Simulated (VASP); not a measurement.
# ZrB2 (P6/mmm) in VASP: notebook

Runs on ZrB2. Level: PBE. Tasks: single point.

All numbers are computed with VASP 6.6.1; they aren't measurements. Logs are shortened: lines on timing, memory, paths and dates and some standing lists are left out, and cuts for length are marked.

## Step 1: The cell of the first run

Symmetry: P6/mmm, No. 191, hexagonal system. The conventional cell has a = 3.171 Å, b = 3.171 Å, c = 3.543 Å, α = 90.00°, β = 90.00°, γ = 120.00°. Within 3.4 Å of Zr (site symmetry 6/mmm) lie 12 B at 2.55 Å and 6 Zr at 3.17 Å. B (site symmetry -6m2) has 3 B at 1.83 Å within 2.4 Å.

## Step 2: Single point, PBE

The input, INCAR:

```
PREC = Accurate
ENCUT = 500
EDIFF = 1E-6
ISMEAR = 0
SIGMA = 0.1
LREAL = False
LASPH = True
NELM = 120
ALGO = Normal
ISIF = 2
LWAVE = False
LCHARG = False
GGA = PE
NBANDS = 16
GGA_COMPAT = False
```

The input, KPOINTS:

```
regular mesh
0
Gamma
  15 15 12
```

The input, POSCAR:

```
ZrB2
1.0
    3.1709587121      0.0000000000      0.0000000000
   -1.5854793560      2.7461307990      0.0000000000
    0.0000000000      0.0000000000      3.5428376679
Zr B
1 2
Direct
    0.0000000000      0.0000000000      0.0000000000
    0.3333333333      0.6666666667      0.5000000000
    0.6666666667      0.3333333333      0.5000000000
```

Potentials or basis: VASP PAW PBE potentials, release 64 (Zr_sv, B).

Command:

```
$ cat potpaw_PBE.64/Zr_sv/POTCAR potpaw_PBE.64/B/POTCAR > POTCAR
$ mpirun -np 1 vasp_std > vasp.out
```

OUTCAR:

```text
PREC = Accurate
   ENCUT = 500
   EDIFF = 1E-6
   ISMEAR = 0
   LREAL = False
   LASPH = True
   NELM = 120
   ISIF = 2
   GGA = PE

 ion  position               nearest neighbor table
   1  0.000  0.000  0.000-   2 2.55   3 2.55   2 2.55   3 2.55   2 2.55   2 2.55   3 2.55   3 2.55
                             3 2.55   3 2.55   2 2.55   2 2.55
   2  0.333  0.667  0.500-   3 1.83   3 1.83   3 1.83   1 2.55   1 2.55   1 2.55   1 2.55   1 2.55
                             1 2.55
   3  0.667  0.333  0.500-   2 1.83   2 1.83   2 1.83   1 2.55   1 2.55   1 2.55   1 2.55   1 2.55
                             1 2.55

  LATTYP: Found a hexagonal cell.
 ALAT       =     3.1709587121
 C/A-ratio  =     1.1172765052

  Lattice vectors:

 A1 = (   3.1709587121,   0.0000000000,   0.0000000000)
 A2 = (  -1.5854793560,   2.7461307990,   0.0000000000)
 A3 = (   0.0000000000,   0.0000000000,   3.5428376679)

Analysis of symmetry for initial positions (statically):
=====================================================================
 Subroutine PRICEL returns:
 Original cell was already a primitive cell.

 Routine SETGRP: Setting up the symmetry group for a
 hexagonal supercell.

 Subroutine GETGRP returns: Found 24 space group operations
 (whereof 24 operations were pure point group operations)
 out of a pool of 24 trial point group operations.

The static configuration has the point symmetry D_6h.

Analysis of symmetry for dynamics (positions and initial velocities):
=====================================================================
 Subroutine PRICEL returns:
 Original cell was already a primitive cell.

 Routine SETGRP: Setting up the symmetry group for a
 hexagonal supercell.

 Subroutine GETGRP returns: Found 24 space group operations
 (whereof 24 operations were pure point group operations)
 out of a pool of 24 trial point group operations.

The dynamic configuration has the point symmetry D_6h.

 Subroutine INISYM returns: Found 24 space group operations
 (whereof 24 operations are pure point group operations),
 and found     1 'primitive' translations

----------------------------------------------------------------------------------------

                                     Primitive cell

  volume of cell :      30.8506

  direct lattice vectors                    reciprocal lattice vectors
     3.170958712  0.000000000  0.000000000     0.315362037  0.182074357  0.000000000
    -1.585479356  2.746130799  0.000000000     0.000000000  0.364148714  0.000000000
     0.000000000  0.000000000  3.542837668     0.000000000  0.000000000  0.282259616

  length of vectors
     3.170958712  3.170958712  3.542837668     0.364148714  0.364148714  0.282259616

  position of ions in fractional coordinates (direct lattice)
     0.000000000  0.000000000  0.000000000
     0.333333333  0.666666667  0.500000000
     0.666666667  0.333333333  0.500000000

  ion indices of the primitive-cell ions
   primitive index   ion index
                 1           1
                 2           2
                 3           3

----------------------------------------------------------------------------------------

 KPOINTS: regular mesh

Automatic generation of k-mesh.
 Grid dimensions read from file:
 generate k-points for:   15   15   12

 Generating k-lattice:

  Cartesian coordinates                     Fractional coordinates (reciprocal lattice)
     0.021024136  0.012138290  0.000000000     0.066666667  0.000000000  0.000000000
     0.000000000  0.024276581  0.000000000     0.000000000  0.066666667  0.000000000
     0.000000000  0.000000000  0.023521635     0.000000000  0.000000000  0.083333333

  Length of vectors
     0.024276581  0.024276581  0.023521635

  Shift w.r.t. Gamma in fractional coordinates (k-lattice)
     0.000000000  0.000000000  0.000000000

 Subroutine IBZKPT returns following result:
 ===========================================

 Found    189 irreducible k-points:

 Following reciprocal coordinates:
            Coordinates               Weight
  0.000000  0.000000  0.000000      1.000000
  0.066667  0.000000  0.000000      6.000000
  0.133333  0.000000  0.000000      6.000000
  0.200000  0.000000  0.000000      6.000000
  0.266667  0.000000  0.000000      6.000000
  0.333333  0.000000  0.000000      6.000000
[... 16 lines left out ...]
  0.333333  0.200000  0.000000     12.000000
  0.400000  0.200000  0.000000      6.000000
 [... further k-points ...]
   k-points           NKPTS =    189   k-points in BZ     NKDIM =    189   number of bands    NBANDS=     16
   number of dos      NEDOS =    301   number of ions     NIONS =      3
   total plane-waves  NPLWV =  16128
   dimension x,y,z NGX =    24 NGY =   24 NGZ =   28
   dimension x,y,z NGXF=    48 NGYF=   48 NGZF=   56
   ions per type =               1   2
   NGX,Y,Z   is equivalent  to a cutoff of  12.58, 12.58, 13.14 a.u.
   NGXF,Y,Z  is equivalent  to a cutoff of  25.17, 25.17, 26.28 a.u.
 SYSTEM =  unknown system
   PREC   = accura    normal or accurate (medium, high low for compatibility)
   ISTART =      0    job   : 0-new  1-cont  2-samecut
   ICHARG =      2    charge: 1-file 2-atom 10-const
   ISPIN  =      1    spin polarized calculation?
   LNONCOLLINEAR =      F non collinear calculations
   LSORBIT =      F    spin-orbit coupling
   LASPH  =      T    aspherical Exc in radial PAW
   ENCUT  =  500.0 eV  36.75 Ry    6.06 a.u.   5.78  5.78  6.46*2*pi/ulx,y,z
   NELM   =    120;   NELMIN=  2; NELMDL= -5     # of ELM steps
   EDIFF  = 0.1E-05   stopping-criterion for ELM
   LREAL  =      F    real-space projection
   EDIFFG = 0.1E-04   stopping-criterion for IOM
   NSW    =      0    number of steps for IOM
   IBRION =     -1    ionic relax: 0-MD 1-quasi-New 2-CG
   NFREE  =      0    steps in history (QN), initial steepest desc. (CG)
   ISIF   =      2    stress and relaxation
   ISYM   =      2    0-nonsym 1-usesym 2-fastsym
   POTIM  = 0.5000    time-step for ionic-motion
   TEBEG  =    0.0;   TEEND  =   0.0 temperature during run
   PSTRESS=    0.0 pullay stress
   NELECT =      18.0000    total number of electrons
   NUPDOWN=      -1.0000    fix difference up-down
   EMIN   =  10.00;   EMAX   =-10.00  energy-range for DOS
   EFERMI =   0.00;   METHOD = LEGACY
   ISMEAR =     0;   SIGMA  =   0.10  broadening in eV -4-tet -1-fermi 0-gaus
   EFERMI_NEDOS =   21; number of points for ismear=-14 and -15
   IALGO  =     38    algorithm
   IMIX   =      4    mixing-type and parameters
     AMIX     =   0.40;   BMIX     =  1.00
     AMIX_MAG =   1.60;   BMIX_MAG =  1.00
  volume/ion in A,a.u.               =      10.28        69.40
  Fermi-wavevector in a.u.,A,eV,Ry     =   1.367974  2.585097 25.461317  1.871354
  Thomas-Fermi vector in A             =   2.493980
   LORBIT       =      0    0 simple, 1 ext, 2 COOP (PROOUT), +10 PAW based schemes
   GGA     = PE    functional components
   LHFCALC =     F    Hartree Fock is set to
   AEXX    =    0.0000 exact exchange contribution
   IVDW    =     0    specifies the selected vdW correction
   LEPSILON=     F    determine dielectric tensor
   LRPA    =     F    only Hartree local field effects (RPA)
 non-spin polarized calculation
 Gauss-broadening in eV      SIGMA  =   0.10
  energy-cutoff  :      500.00
  volume of cell :       30.85
 maximum number of plane-waves:       796
 NGX is ok and might be reduce to    24
   NGX = 11   NGY = 11   NGZ = 13

 number of electron      18.0000000 magnetization

 Free energy of the ion-electron system (eV)
  ---------------------------------------------------
  ext. energy  EPLUGINS =         0.00000000
  ---------------------------------------------------
  free energy    TOTEN  =       -24.97885110 eV

  energy without entropy =      -24.97774589  energy(sigma->0) =      -24.97829850

 E-fermi :  10.4826     XC(G=0): -12.4271

 val. band max:       10.4730270814   @ k =   0.0667   0.0667   0.4167
 cond. band min:      10.5046498746   @ k =   0.1333   0.1333   0.2500
 fundamental gap:      0.0316227931
 Fermi energy:        10.4825784436

 k-point     1 :       0.0000    0.0000    0.0000
  band No.  band energies     occupation
      1     -38.1581      2.00000
      2     -16.3453      2.00000
      3     -15.7903      2.00000
      4     -15.7903      2.00000
      5      -2.2298      2.00000
      6       7.8811      2.00000
[... 8 lines left out ...]
     15      15.6358      0.00000
     16      15.6358      0.00000

 k-point     2 :       0.0667    0.0000    0.0000
  band No.  band energies     occupation
      1     -38.1532      2.00000
      2     -16.3379      2.00000
      3     -15.8337      2.00000
      4     -15.7997      2.00000
      5      -2.1407      2.00000
      6       7.6124      2.00000
[... 8 lines left out ...]
     15      16.0325      0.00000
     16      16.2673      0.00000

 k-point     3 :       0.1333    0.0000    0.0000
  band No.  band energies     occupation
      1     -38.1392      2.00000
      2     -16.3171      2.00000
      3     -15.9545      2.00000
      4     -15.8261      2.00000
      5      -1.8803      2.00000
      6       6.9314      2.00000
[... 8 lines left out ...]
     15      16.7494      0.00000
     16      17.4252      0.00000

 k-point     4 :       0.2000    0.0000    0.0000
  band No.  band energies     occupation
      1     -38.1185      2.00000
      2     -16.2862      2.00000
      3     -16.1282      2.00000
      4     -15.8648      2.00000
      5      -1.4658      2.00000
      6       6.0460      2.00000
[... 8 lines left out ...]
     15      17.2430      0.00000
     16      18.1033      0.00000

 k-point     5 :       0.2667    0.0000    0.0000
  band No.  band energies     occupation
      1     -38.0947      2.00000
      2     -16.3216      2.00000
      3     -16.2505      2.00000
      4     -15.9087      2.00000
      5      -0.9197      2.00000
      6       5.0868      2.00000
[... 8 lines left out ...]
     15      17.7844      0.00000
     16      19.6339      0.00000

 k-point     6 :       0.3333    0.0000    0.0000
  band No.  band energies     occupation
      1     -38.0717      2.00000
      2     -16.5011      2.00000
      3     -16.2160      2.00000
      4     -15.9503      2.00000
      5      -0.2643      2.00000
      6       4.1144      2.00000
[... 8 lines left out ...]
     15      18.7115      0.00000
     16      20.4007      0.00000
[... 267 lines left out ...]
 k-point    21 :       0.2000    0.2000    0.0000
  band No.  band energies     occupation
      1     -38.0661      2.00000
      2     -16.4596      2.00000
      3     -16.2078      2.00000
      4     -16.0525      2.00000
      5      -0.1018      2.00000
      6       4.4759      2.00000
[... 8 lines left out ...]
     15      17.8233      0.00000
     16      19.5708      0.00000

 k-point    22 :       0.2667    0.2000    0.0000
  band No.  band energies     occupation
      1     -38.0491      2.00000
      2     -16.5428      2.00000
      3     -16.1823      2.00000
      4     -16.1335      2.00000
      5       0.5898      2.00000
      6       3.8250      2.00000
[... 8 lines left out ...]
     15      18.2856      0.00000
     16      20.2216      0.00000

 k-point    23 :       0.3333    0.2000    0.0000
  band No.  band energies     occupation
      1     -38.0376      2.00000
      2     -16.5945      2.00000
      3     -16.1924      2.00000
      4     -16.1649      2.00000
      5       1.3652      2.00000
      6       3.0432      2.00000
[... 8 lines left out ...]
     15      19.3297      0.00000
     16      20.2763      0.00000

 k-point    24 :       0.4000    0.2000    0.0000
  band No.  band energies     occupation
      1     -38.0334      2.00000
      2     -16.6119      2.00000
      3     -16.2139      2.00000
      4     -16.1588      2.00000
      5       2.1578      2.00000
      6       2.2385      2.00000
[... 8 lines left out ...]
     15      19.8329      0.00000
     16      20.0821      0.00000

 [... further k-points ...]

------------------------ aborting loop because EDIFF is reached ----------------------------------------

  FORCE on cell =-STRESS in cart. coord.  units (eV):
  Direction    XX          YY          ZZ          XY          YZ          ZX
  --------------------------------------------------------------------------------------
  -------------------------------------------------------------------------------------
  Total        0.0272854      0.0272854      0.0310122      0.0000000      0.0000000      0.0000000
  in kB        1.4170286      1.4170286      1.6105715      0.0000000      0.0000000      0.0000000
  external PRESSURE =       1.4815429 kB  Pullay stress =       0.0000000 kB

 VOLUME and BASIS-vectors are now :
 -----------------------------------------------------------------------------
  energy-cutoff  :      500.00
  volume of cell :       30.85
      direct lattice vectors                 reciprocal lattice vectors
     3.170958712  0.000000000  0.000000000     0.315362037  0.182074357  0.000000000
    -1.585479356  2.746130799  0.000000000     0.000000000  0.364148714  0.000000000
     0.000000000  0.000000000  3.542837668     0.000000000  0.000000000  0.282259616

 POSITION                                       TOTAL-FORCE (eV/Angst)
 -----------------------------------------------------------------------------------
      0.00000      0.00000      0.00000        -0.000000      0.000000      0.000000
     -0.00000      1.83075      1.77142        -0.000000      0.000000      0.000000
      1.58548      0.91538      1.77142         0.000000     -0.000000      0.000000
 -----------------------------------------------------------------------------------
    total drift:                               -0.000000      0.000000      0.000000

  FREE ENERGIE OF THE ION-ELECTRON SYSTEM (eV)
  ---------------------------------------------------
  free  energy   TOTEN  =       -24.9788510999 eV

  energy  without entropy=      -24.9777458903  energy(sigma->0) =      -24.97829850
```

Wall time 77 s (1 thread of Intel Xeon 8481C, shared host); peak memory 0.21 GiB.

What came out:

| Property | Result |
| --- | --- |
| Free energy | -24.9789 eV |
| Pressure | 0.1 GPa |
| Band gap on the k mesh | zero (bands 9 and 10 overlap by 1.01 eV) |

Levels at points of the mesh, in eV from the Fermi level:
```
           k point  band 5  band 6  band 7  band 8  band 9  band 10  band 11  band 12  band 13  band 14
(0.00, 0.00, 0.00)  -12.71   -2.60   -2.60   -2.58   -2.36     3.39     3.39     4.15     4.15     4.88
(0.00, 0.00, 0.50)  -10.71   -6.95   -0.95   -0.95    0.35     0.35     0.78     0.78     1.79     5.06
```

## Step 3: Single point, PBE

The input, INCAR:

```
SYSTEM = ZrB2
ALGO = Normal
EDIFF = 1E-6
ENCUT = 500
GGA = PE
GGA_COMPAT = .FALSE.
ISIF = 2
ISMEAR = 0
LASPH = .TRUE.
LCHARG = .FALSE.
LREAL = .FALSE.
LWAVE = .FALSE.
NBANDS = 16
NELM = 120
PREC = Accurate
SIGMA = 0.1
```

The input, KPOINTS:

```
k-points
0
G
  15 15 12
  0 0 0
```

POSCAR is that of step 2.

Potentials or basis: VASP PAW PBE potentials, release 64 (Zr_sv, B).

Command:

```
$ cat potpaw_PBE.64/Zr_sv/POTCAR potpaw_PBE.64/B/POTCAR > POTCAR
$ mpirun -np 1 vasp_std > vasp.out
```

OUTCAR:

```text
SYSTEM = ZrB2
   EDIFF = 1E-6
   ENCUT = 500
   GGA = PE
   ISIF = 2
   ISMEAR = 0
   LASPH = .TRUE.
   LREAL = .FALSE.
   NELM = 120
   PREC = Accurate

 ion  position               nearest neighbor table
   1  0.000  0.000  0.000-   2 2.55   3 2.55   2 2.55   3 2.55   2 2.55   2 2.55   3 2.55   3 2.55
                             3 2.55   3 2.55   2 2.55   2 2.55
   2  0.333  0.667  0.500-   3 1.83   3 1.83   3 1.83   1 2.55   1 2.55   1 2.55   1 2.55   1 2.55
                             1 2.55
   3  0.667  0.333  0.500-   2 1.83   2 1.83   2 1.83   1 2.55   1 2.55   1 2.55   1 2.55   1 2.55
                             1 2.55

[... 656 lines left out ...]
  --------------------------------------------------------------------------------------
  -------------------------------------------------------------------------------------
  Total        0.0272854      0.0272854      0.0310122      0.0000000      0.0000000      0.0000000
  in kB        1.4170286      1.4170286      1.6105715      0.0000000      0.0000000      0.0000000
  external PRESSURE =       1.4815429 kB  Pullay stress =       0.0000000 kB

 VOLUME and BASIS-vectors are now :
 -----------------------------------------------------------------------------
  energy-cutoff  :      500.00
  volume of cell :       30.85
      direct lattice vectors                 reciprocal lattice vectors
     3.170958712  0.000000000  0.000000000     0.315362037  0.182074357  0.000000000
    -1.585479356  2.746130799  0.000000000     0.000000000  0.364148714  0.000000000
     0.000000000  0.000000000  3.542837668     0.000000000  0.000000000  0.282259616

 POSITION                                       TOTAL-FORCE (eV/Angst)
 -----------------------------------------------------------------------------------
      0.00000      0.00000      0.00000        -0.000000      0.000000      0.000000
     -0.00000      1.83075      1.77142        -0.000000      0.000000      0.000000
      1.58548      0.91538      1.77142         0.000000     -0.000000      0.000000
 -----------------------------------------------------------------------------------
    total drift:                               -0.000000      0.000000      0.000000

  FREE ENERGIE OF THE ION-ELECTRON SYSTEM (eV)
  ---------------------------------------------------
  free  energy   TOTEN  =       -24.9788510999 eV

  energy  without entropy=      -24.9777458903  energy(sigma->0) =      -24.97829850
```

OSZICAR:

```text
N       E                     dE             d eps       ncg     rms          rms(c)
DAV:   1     0.101127872934E+03    0.10113E+03   -0.94507E+03  6064   0.109E+03
DAV:   2    -0.236156511528E+02   -0.12474E+03   -0.11954E+03  7992   0.285E+02
DAV:   3    -0.276077742482E+02   -0.39921E+01   -0.39787E+01  9168   0.441E+01
DAV:   4    -0.276622721140E+02   -0.54498E-01   -0.54488E-01  7504   0.475E+00
DAV:   5    -0.276631148964E+02   -0.84278E-03   -0.84277E-03  8960   0.440E-01    0.213E+01
DAV:   6    -0.250241020559E+02    0.26390E+01   -0.59108E+00  7776   0.161E+01    0.857E+00
DAV:   7    -0.249800411457E+02    0.44061E-01   -0.59386E-01  8360   0.486E+00    0.316E+00
DAV:   8    -0.249830680881E+02   -0.30269E-02   -0.94124E-02  7208   0.244E+00    0.396E-01
DAV:   9    -0.249792233105E+02    0.38448E-02   -0.20428E-02  7536   0.104E+00    0.220E-01
DAV:  10    -0.249788453749E+02    0.37794E-03   -0.19716E-03  7088   0.401E-01    0.355E-02
DAV:  11    -0.249788532897E+02   -0.79149E-05   -0.67950E-05  7544   0.791E-02    0.114E-02
DAV:  12    -0.249788510486E+02    0.22411E-05   -0.29962E-06  7240   0.144E-02    0.605E-03
DAV:  13    -0.249788510999E+02   -0.51302E-07   -0.26598E-07  3832   0.512E-03
   1 F= -.24978851E+02 E0= -.24978298E+02  d E =-.110521E-02
```

Wall time 71 s (1 thread of Intel Xeon 8481C, shared host); peak memory 0.21 GiB.

What came out:

```yaml
Free_energy: -24.9789 eV
Pressure: 0.1 GPa
Band_gap_on_the_k_mesh: zero (bands 9 and 10 overlap by 1.01 eV)
```

The gap in the log of VASP goes by the Fermi energy; the results here count the filled bands.